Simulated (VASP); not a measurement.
Write the native input for VASP 6.6.1 that does the following.

- Task: single point
- Functional: PBE
- Potentials or basis: VASP PAW PBE potentials, release 64 (Ti_sv, H)
- Cutoff: 520 eV
- k mesh: 6 × 6 × 4
- Occupations: gaussian, width 0.1 eV
- Spin: no spin polarisation
- Dipole correction: no
- Further INCAR settings: ALGO = Normal; EDIFF = 1e-06; NBANDS = 22

The structure of Ti2H3 lies in POSCAR:

```
Ti2H3
1.0
    3.0042602137      0.0000000000      0.0000000000
   -1.5021301069      2.6017656647      0.0000000000
    0.0000000000      0.0000000000      5.1490597124
Ti H
2 3
Direct
    0.3333333333      0.6666666667      0.2370893220
    0.6666666667      0.3333333333      0.7629106780
    0.0000000000      0.0000000000      0.0000000000
    0.3333333333      0.6666666667      0.6127585671
    0.6666666667      0.3333333333      0.3872414329
```

One way to write it, as run:

INCAR

```
PREC = Accurate
ENCUT = 520
EDIFF = 1E-6
ISMEAR = 0
SIGMA = 0.1
LREAL = F
LASPH = T
NELM = 100
ALGO = Normal
ISIF = 2
LWAVE = F
LCHARG = F
GGA = PE
NBANDS = 22
```

KPOINTS

```
regular mesh
0
Gamma
  6 6 4
```

Potentials or basis: VASP PAW PBE potentials, release 64 (Ti_sv, H).

The run is started by

```bash
$ cat potpaw_PBE.64/Ti_sv/POTCAR potpaw_PBE.64/H/POTCAR > POTCAR
$ mpirun -np 1 vasp_std > vasp.out
```

It gave:

```
Pressure               : -0.2 GPa
Largest force          : 0.038 eV/Å
Band gap on the k mesh : zero (an odd number of electrons rules out a gap without spin polarisation)
```

Caveat: the k points lie up to 0.40 Å⁻¹ apart, too coarse for converged energies and pressures of a metal.

It took 40 s on 1 thread of Intel Xeon 8259CL (shared host), peak memory 0.16 GiB.
